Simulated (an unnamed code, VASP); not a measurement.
## One calculation of CS2, two programs

INCAR

```
SYSTEM = CS2
ALGO = Normal
EDIFF = 1E-6
ENCUT = 520
GGA = PE
ISIF = 2
ISMEAR = -1
LASPH = .TRUE.
LCHARG = .FALSE.
LREAL = .FALSE.
LWAVE = .FALSE.
NBANDS = 25
NELM = 80
PREC = Accurate
SIGMA = 0.05
```

The input KPOINTS:

```
k-points
0
G
  5 5 3
  0 0 0
```

File POSCAR:

```
CS2
1.0
    3.7916195200     -3.1140865600      0.0000000000
    3.7916195200      3.1140865600      0.0000000000
    0.0000000000      0.0000000000      9.8512570000
S C
4 2
Direct
    0.1815210000      0.8184790000      0.8868670000
    0.3184790000      0.6815210000      0.3868670000
    0.6815210000      0.3184790000      0.6131330000
    0.8184790000      0.1815210000      0.1131330000
    0.5000000000      0.5000000000      0.5000000000
    0.0000000000      0.0000000000      0.0000000000
```

File input.yaml:

```yaml
crystal:
  lattice:
    - [3.79161952, -3.11408656, 0.0]
    - [3.79161952, 3.11408656, 0.0]
    - [0.0, 0.0, 9.851257]
  atoms:
    - { symbol: S, position: [0.181521, 0.818479, 0.886867] }
    - { symbol: S, position: [0.318479, 0.681521, 0.386867] }
    - { symbol: S, position: [0.681521, 0.318479, 0.613133] }
    - { symbol: S, position: [0.818479, 0.181521, 0.113133] }
    - { symbol: C, position: [0.5, 0.5, 0.5] }
    - { symbol: C, position: [0.0, 0.0, 0.0] }
hamiltonian:
  xc: pbe
  pseudopotentials: { kind: paw }
kpoints:
  mp_grid: { grid: [5, 5, 3] }
scf:
  occupations: { method: fermi_dirac, width: 0.05 }
output:
  forces: true
  stress: true
  eigenvalues: true
```

Alike in both runs: task single point; functional PBE; k mesh 5 × 5 × 3; occupations fermi-dirac, width 0.05 eV; no spin polarisation.

|  | VASP | unnamed code |
| --- | --- | --- |
| version | VASP 6.6.1 | unnamed code |
| potentials or method | VASP PAW PBE potentials, release 64 (S, C) | unnamed-code PAW |
| plane-wave cutoff (eV) | 520 | 420 |
| valence electrons in the cell | 32 | 32 |

The unnamed code gave:

| Property | Result |
| --- | --- |
| gap on the k mesh at the Fermi level (eV) | 3.38 |
| least direct gap on the mesh (eV) | 3.38 |
| pressure (GPa) | -1.8 |
| traceless stress, the component that is largest in VASP (GPa) | 1.79 |
| rms of the force components (eV/Å) | 0.576 |

Question: Which values does VASP return?

Answer: gap on the k mesh at the Fermi level (eV): 3.40; least direct gap on the mesh (eV): 3.40; pressure (GPa): -2.1; traceless stress, the component that is largest in VASP (GPa): 2.10; rms of the force components (eV/Å): 0.675.

Atom by atom the forces differ by 0.099 eV/Å (rms over components). With one functional, cell and mesh, what is left measures potentials, basis and numerics.

Noted on the unnamed code's run: odd divisions of the mesh miss points on the zone boundary, where band edges often lie, so the gap on the mesh can be too wide.

Cost of the runs:

- unnamed code: 3.3 s of wall time on 2 threads of an Arm Neoverse V1, started by `dft run input.yaml --threads 2 --pin off --max-ram 5632MiB --backend cpu --events-out ev --progress --plain --runs-dir out`.

Each time is that of a single run on a shared host, so it is rough. A time includes anything else that the run computed. The unnamed code was a development build.
